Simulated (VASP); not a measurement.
# Ge (Fd-3m) in VASP: relaxation of cell and atoms with PBE

Aim: the relaxation of cell and atoms of Ge with PBE.

All numbers are computed with VASP 6.6.1; they aren't measurements. Logs are shortened: lines on timing, memory, paths and dates and some standing lists are left out, and cuts for length are marked.

### 1 The cell of the first run

It takes space group Fd-3m (No. 227, cubic). The conventional cell has a = 4.270 Å, b = 4.270 Å, c = 4.270 Å, α = 90.00°, β = 90.00°, γ = 90.00°. Within 2.5 Å of Ge (site symmetry -43m) lie 4 Ge at 1.85 Å.

### 2 Relaxation of cell and atoms, PBE, target pressure 390 GPa, at which the enthalpy is minimised

Input file INCAR:

```
SYSTEM = Ge
ALGO = Normal
EDIFF = 1E-6
EDIFFG = -0.005
ENCUT = 600
GGA = PE
IBRION = 2
ISIF = 3
ISMEAR = -1
LASPH = .True.
LCHARG = .False.
LREAL = .False.
LWAVE = .False.
NELM = 60
NSW = 32
PREC = Accurate
PSTRESS = 3900.0
SIGMA = 0.1
```

Input file KPOINTS:

```
k-points
0
Gamma
  15 15 15
  0 0 0
```

Input file POSCAR:

```
Ge
1.0
    0.0000000000      2.1349718764      2.1349718764
    2.1349718764      0.0000000000      2.1349718764
    2.1349718764      2.1349718764      0.0000000000
Ge
2
Direct
   -0.1250000000     -0.1250000000     -0.1250000000
    0.1250000000      0.1250000000      0.1250000000
```

Potentials or basis: VASP PAW PBE potentials, release 64 (Ge_d).

On the command line:

```bash
cat potpaw_PBE.64/Ge_d/POTCAR > POTCAR
mpirun -np 1 vasp_std > vasp.out
```

OUTCAR:

```text
SYSTEM = Ge
   EDIFF = 1E-6
   EDIFFG = -0.005
   ENCUT = 600
   GGA = PE
   IBRION = 2
   ISIF = 3
   ISMEAR = -1
   LASPH = .True.
   LREAL = .False.
   NELM = 60
   NSW = 32
   PREC = Accurate
   PSTRESS = 3900.0

 ion  position               nearest neighbor table
   1  0.875  0.875  0.875-   2 1.85   2 1.85   2 1.85   2 1.85
   2  0.125  0.125  0.125-   1 1.85   1 1.85   1 1.85   1 1.85

  LATTYP: Found a face centered cubic cell.
 ALAT       =     4.2699437528

  Lattice vectors:

 A1 = (   0.0000000000,   2.1349718764,   2.1349718764)
 A2 = (   2.1349718764,   0.0000000000,   2.1349718764)
 A3 = (   2.1349718764,   2.1349718764,   0.0000000000)

Analysis of symmetry for initial positions (statically):
=====================================================================
 Subroutine PRICEL returns:
 Original cell was already a primitive cell.

 Routine SETGRP: Setting up the symmetry group for a
 face centered cubic supercell.

 Subroutine GETGRP returns: Found 48 space group operations
 (whereof 12 operations were pure point group operations)
 out of a pool of 48 trial point group operations.

The static configuration has the point symmetry D_3d.
 The point group associated with its full space group is O_h .

Analysis of symmetry for dynamics (positions and initial velocities):
=====================================================================
 Subroutine PRICEL returns:
 Original cell was already a primitive cell.

 Routine SETGRP: Setting up the symmetry group for a
 face centered cubic supercell.

 Subroutine GETGRP returns: Found 48 space group operations
 (whereof 12 operations were pure point group operations)
 out of a pool of 48 trial point group operations.

The dynamic configuration has the point symmetry D_3d.
 The point group associated with its full space group is O_h .

 Subroutine INISYM returns: Found 48 space group operations
 (whereof 12 operations are pure point group operations),
 and found     1 'primitive' translations

----------------------------------------------------------------------------------------

                                     Primitive cell

  volume of cell :      19.4629

  direct lattice vectors                    reciprocal lattice vectors
     0.000000000  2.134971876  2.134971876    -0.234195122  0.234195122  0.234195122
     2.134971876  0.000000000  2.134971876     0.234195122 -0.234195122  0.234195122
     2.134971876  2.134971876  0.000000000     0.234195122  0.234195122 -0.234195122

  length of vectors
     3.019306183  3.019306183  3.019306183     0.405637851  0.405637851  0.405637851

  position of ions in fractional coordinates (direct lattice)
     0.875000000  0.875000000  0.875000000
     0.125000000  0.125000000  0.125000000

  ion indices of the primitive-cell ions
   primitive index   ion index
                 1           1
                 2           2

----------------------------------------------------------------------------------------

 KPOINTS: k-points

Automatic generation of k-mesh.
 Grid dimensions read from file:
 generate k-points for:   15   15   15

 Generating k-lattice:

  Cartesian coordinates                     Fractional coordinates (reciprocal lattice)
    -0.015613008  0.015613008  0.015613008     0.066666667  0.000000000  0.000000000
     0.015613008 -0.015613008  0.015613008     0.000000000  0.066666667  0.000000000
     0.015613008  0.015613008 -0.015613008     0.000000000  0.000000000  0.066666667

  Length of vectors
     0.027042523  0.027042523  0.027042523

  Shift w.r.t. Gamma in fractional coordinates (k-lattice)
     0.000000000  0.000000000  0.000000000

 Subroutine IBZKPT returns following result:
 ===========================================

 Found    120 irreducible k-points:

 Following reciprocal coordinates:
            Coordinates               Weight
  0.000000  0.000000  0.000000      1.000000
  0.066667  0.000000  0.000000      8.000000
  0.133333  0.000000  0.000000      8.000000
  0.200000  0.000000  0.000000      8.000000
  0.266667  0.000000  0.000000      8.000000
  0.333333  0.000000  0.000000      8.000000
[... 16 lines left out ...]
  0.133333  0.133333  0.000000      6.000000
  0.200000  0.133333  0.000000     24.000000
 [... further k-points ...]
   k-points           NKPTS =    120   k-points in BZ     NKDIM =    120   number of bands    NBANDS=     18
   number of dos      NEDOS =    301   number of ions     NIONS =      2
   total plane-waves  NPLWV =  13824
   dimension x,y,z NGX =    24 NGY =   24 NGZ =   24
   dimension x,y,z NGXF=    48 NGYF=   48 NGZF=   48
   ions per type =               2
   NGX,Y,Z   is equivalent  to a cutoff of  13.21, 13.21, 13.21 a.u.
   NGXF,Y,Z  is equivalent  to a cutoff of  26.43, 26.43, 26.43 a.u.
 SYSTEM =  Ge
   PREC   = accura    normal or accurate (medium, high low for compatibility)
   ISTART =      0    job   : 0-new  1-cont  2-samecut
   ICHARG =      2    charge: 1-file 2-atom 10-const
   ISPIN  =      1    spin polarized calculation?
   LNONCOLLINEAR =      F non collinear calculations
   LSORBIT =      F    spin-orbit coupling
   LASPH  =      T    aspherical Exc in radial PAW
   ENCUT  =  600.0 eV  44.10 Ry    6.64 a.u.   6.03  6.03  6.03*2*pi/ulx,y,z
   NELM   =     60;   NELMIN=  2; NELMDL= -5     # of ELM steps
   EDIFF  = 0.1E-05   stopping-criterion for ELM
   LREAL  =      F    real-space projection
   EDIFFG = -.5E-02   stopping-criterion for IOM
   NSW    =     32    number of steps for IOM
   IBRION =      2    ionic relax: 0-MD 1-quasi-New 2-CG
   NFREE  =      1    steps in history (QN), initial steepest desc. (CG)
   ISIF   =      3    stress and relaxation
   ISYM   =      2    0-nonsym 1-usesym 2-fastsym
   POTIM  = 0.5000    time-step for ionic-motion
   TEBEG  =    0.0;   TEEND  =   0.0 temperature during run
   PSTRESS= 3900.0 pullay stress
   NELECT =      28.0000    total number of electrons
   NUPDOWN=      -1.0000    fix difference up-down
   EMIN   =  10.00;   EMAX   =-10.00  energy-range for DOS
   EFERMI =   0.00;   METHOD = LEGACY
   ISMEAR =    -1;   SIGMA  =   0.10  broadening in eV -4-tet -1-fermi 0-gaus
   EFERMI_NEDOS =   21; number of points for ismear=-14 and -15
   IALGO  =     38    algorithm
   IMIX   =      4    mixing-type and parameters
     AMIX     =   0.40;   BMIX     =  1.00
     AMIX_MAG =   1.60;   BMIX_MAG =  1.00
  volume/ion in A,a.u.               =       9.73        65.67
  Fermi-wavevector in a.u.,A,eV,Ry     =   1.848100  3.492402 46.470315  3.415472
  Thomas-Fermi vector in A             =   2.898789
   LORBIT       =      0    0 simple, 1 ext, 2 COOP (PROOUT), +10 PAW based schemes
   GGA     = PE    functional components
   LHFCALC =     F    Hartree Fock is set to
   AEXX    =    0.0000 exact exchange contribution
   IVDW    =     0    specifies the selected vdW correction
   LEPSILON=     F    determine dielectric tensor
   LRPA    =     F    only Hartree local field effects (RPA)
 conjugate gradient relaxation of ions
 non-spin polarized calculation
  energy-cutoff  :      600.00
  volume of cell :       19.46
 maximum number of plane-waves:       663
   NGX = 13   NGY = 13   NGZ = 13

--------------------------------------- Ionic step        1  -------------------------------------------

 number of electron      28.0000024 magnetization

 Free energy of the ion-electron system (eV)
  ---------------------------------------------------
  ext. energy  EPLUGINS =         0.00000000
  ---------------------------------------------------
  free energy    TOTEN  =         6.99908560 eV

  energy without entropy =        7.00823265  energy(sigma->0) =        7.00365913

------------------------ aborting loop because EDIFF is reached ----------------------------------------

  FORCE on cell =-STRESS in cart. coord.  units (eV):
  Direction    XX          YY          ZZ          XY          YZ          ZX
  --------------------------------------------------------------------------------------
  -------------------------------------------------------------------------------------
  Total       50.3768346     50.3768346     50.3768346      0.0000000      0.0000000     -0.0000000
  in kB     4147.0090809   4147.0090809   4147.0090809      0.0000000      0.0000000     -0.0000000
  external PRESSURE =     247.0090809 kB  Pullay stress =    3900.0000000 kB
[... 93 lines left out ...]
  FREE ENERGIE OF THE ION-ELECTRON SYSTEM (eV)
  ---------------------------------------------------
  free  energy   TOTEN  =         5.9981311920 eV

  energy  without entropy=        6.0072078880  energy(sigma->0) =        6.00266954

  enthalpy is  TOTEN    =        54.3484502035 eV   P V=       48.3503190116

[... ionic steps 4 to 14 ...]

--------------------------------------- Ionic step       15  -------------------------------------------

 number of electron      28.0000026 magnetization

------------------------ aborting loop because EDIFF is reached ----------------------------------------

  FORCE on cell =-STRESS in cart. coord.  units (eV):
  Direction    XX          YY          ZZ          XY          YZ          ZX
  --------------------------------------------------------------------------------------
  -------------------------------------------------------------------------------------
  Total       48.2022207     48.2022207     48.2022207     -0.0000000      0.0000000     -0.0000000
  in kB     3895.9492906   3895.9492906   3895.9492906     -0.0000000      0.0000000     -0.0000000
  external PRESSURE =      -4.0507094 kB  Pullay stress =    3900.0000000 kB
[... 61 lines left out ...]
  enthalpy is  TOTEN    =        54.3480744493 eV   P V=       48.2493370111

--------------------------------------- Ionic step       17  -------------------------------------------

 number of electron      28.0000026 magnetization

 Free energy of the ion-electron system (eV)
  ---------------------------------------------------
  ext. energy  EPLUGINS =         0.00000000
  ---------------------------------------------------
  free energy    TOTEN  =         6.09723721 eV

  energy without entropy =        6.10631811  energy(sigma->0) =        6.10177766

 E-fermi :  16.8139     XC(G=0): -14.5920

 val. band max:       16.7882634127   @ k =  -0.4000   0.4000   0.0000
 cond. band min:      16.8345778786   @ k =   0.0667   0.0667   0.0000
 fundamental gap:      0.0463144660
 Fermi energy:        16.8139119307

 k-point     1 :       0.0000    0.0000    0.0000
  band No.  band energies     occupation
      1     -11.4556      2.00000
      2     -11.4556      2.00000
      3     -11.4556      2.00000
      4     -11.3471      2.00000
      5     -11.3471      2.00000
      6      -9.9869      2.00000
[... 10 lines left out ...]
     17      20.0172      0.00000
     18      25.9847      0.00000
[... 466 lines left out ...]
      2     -11.4998      2.00000
      3     -11.4793      2.00000
      4     -11.2127      2.00000
      5     -11.0335      2.00000
      6     -10.3080      2.00000
[... 10 lines left out ...]
     17      24.4225      0.00000
     18      24.6958      0.00000

 [... further k-points ...]

------------------------ aborting loop because EDIFF is reached ----------------------------------------

  FORCE on cell =-STRESS in cart. coord.  units (eV):
  Direction    XX          YY          ZZ          XY          YZ          ZX
  --------------------------------------------------------------------------------------
  -------------------------------------------------------------------------------------
  Total       48.2469245     48.2469245     48.2469245      0.0000000      0.0000000      0.0000000
  in kB     3899.6837398   3899.6837398   3899.6837398      0.0000000      0.0000000      0.0000000
  external PRESSURE =      -0.3162602 kB  Pullay stress =    3900.0000000 kB
[... 17 lines left out ...]
  FREE ENERGIE OF THE ION-ELECTRON SYSTEM (eV)
  ---------------------------------------------------
  free  energy   TOTEN  =         6.0972372102 eV

  energy  without entropy=        6.1063181062  energy(sigma->0) =        6.10177766

  enthalpy is  TOTEN    =        54.3480745208 eV   P V=       48.2508373106

 reached required accuracy - stopping structural energy minimisation
```

Run time: 5.1 min. Hardware: 1 thread of Oxide Virtual Turin-like, shared host; peak memory 0.14 GiB.

Results:

| Property | Result |
| --- | --- |
| Free energy | 6.0972 eV |
| Relaxed volume | 9.91 Å³/atom |
| Relaxed cell | a = 3.038 Å, b = 3.038 Å, c = 3.038 Å, α = 60.00°, β = 60.00°, γ = 60.00° |
| Space group after relaxing (to 0.1 Å) | Fd-3m (No. 227) |
| Energy change on relaxing (the run minimises the enthalpy) | -450.9 meV/atom |
| Ionic steps | 17 |
| Pressure after relaxing | 390.0 GPa |
| Band gap on the k mesh | zero (bands 14 and 15 overlap by 1.92 eV) |

Step by step:
| step | energy change (eV) | largest force (eV/Å) | pressure (GPa) | volume (Å³) |
| --- | --- | --- | --- | --- |
| 1 | 0.0000 | 0.0000 | 414.70 | 19.46 |
| 2 | -8.2363 | 0.0000 | 197.06 | 24.00 |
| 3 | -1.0010 | 0.0000 | 386.97 | 19.86 |
| 4 | -0.8924 | 0.0000 | 390.51 | 19.82 |
| 5 | -0.9098 | 0.0000 | 389.66 | 19.83 |
| 6 | -0.7884 | 0.0000 | 393.41 | 19.78 |
| 7 | -0.8944 | 0.0000 | 389.78 | 19.82 |
| 8 | -0.8880 | 0.0000 | 390.45 | 19.82 |
| 9 | -0.8923 | 0.0000 | 389.88 | 19.82 |
| 10 | -0.8902 | 0.0000 | 390.14 | 19.82 |
| 11 | -0.8913 | 0.0000 | 390.28 | 19.82 |
| 12 | -0.8919 | 0.0000 | 390.17 | 19.82 |
| 13 | -0.9425 | 0.0000 | 388.62 | 19.84 |
| 14 | -0.8993 | 0.0000 | 390.14 | 19.82 |
| 15 | -0.9033 | 0.0000 | 389.59 | 19.82 |
| 16 | -0.9003 | 0.0000 | 390.16 | 19.82 |
| 17 | -0.9018 | 0.0000 | 389.97 | 19.82 |

Final structure:
```xyz
2
Lattice="0.0000 2.1480 2.1480 2.1480 0.0000 2.1480 2.1480 2.1480 0.0000" Properties=species:S:1:pos:R:3 pbc="T T T"
Ge    3.7591    3.7591    3.7591
Ge    0.5370    0.5370    0.5370
```

Levels at points of the mesh, in eV from the Fermi level:
```
           k point  band 10  band 11  band 12  band 13  band 14  band 15  band 16  band 17  band 18
(0.00, 0.00, 0.00)   -26.41   -21.71     1.31     1.31     1.31     3.20     3.20     3.20     9.17
```

Caveat: the cell is relaxed towards a set pressure, so the run minimises the enthalpy, not the energy.

The gap in the log of VASP goes by the Fermi energy; the results here count the filled bands.